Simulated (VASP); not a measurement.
GaN, 4 atoms in the cell. The typed cell holds 4 atoms: a = 3.216 Å, b = 3.196 Å, c = 5.204 Å, α = 89.20°, β = 90.24°, γ = 120.20°.  This cell differs from its parent crystal: atoms moved at random and the cell strained at random.

| Quantity | Value |
| --- | --- |
| Program | VASP 6.6.1 |
| Task | single point |
| Functional | PBEsol |
| Potentials or basis | VASP PAW PBE potentials, release 64 (Ga_d, N) |
| Cutoff | 520 eV |
| k mesh | 12 × 12 × 6 |
| Occupations | gaussian, width 0.05 eV |
| Spin | no spin polarisation |
| Dipole correction | no |
| Further INCAR settings | ALGO = Normal; EDIFF = 1e-07; NBANDS = 26 |

Potentials or basis: VASP PAW PBE potentials, release 64 (Ga_d, N).

The run is started by

```console
$ cat potpaw_PBE.64/Ga_d/POTCAR potpaw_PBE.64/N/POTCAR > POTCAR
$ mpirun -np 1 vasp_std > vasp.out
```

Hardware: 1 thread of Intel(R) Xeon(R) 6975P-C (Granite Rapids), on a shared host.

Estimate the wall time of this run.

Wall time 2.6 min on 1 thread of Intel(R) Xeon(R) 6975P-C (Granite Rapids), on a shared host, peak memory 0.5 GiB. Counts: scf iterations 16, k points 436.
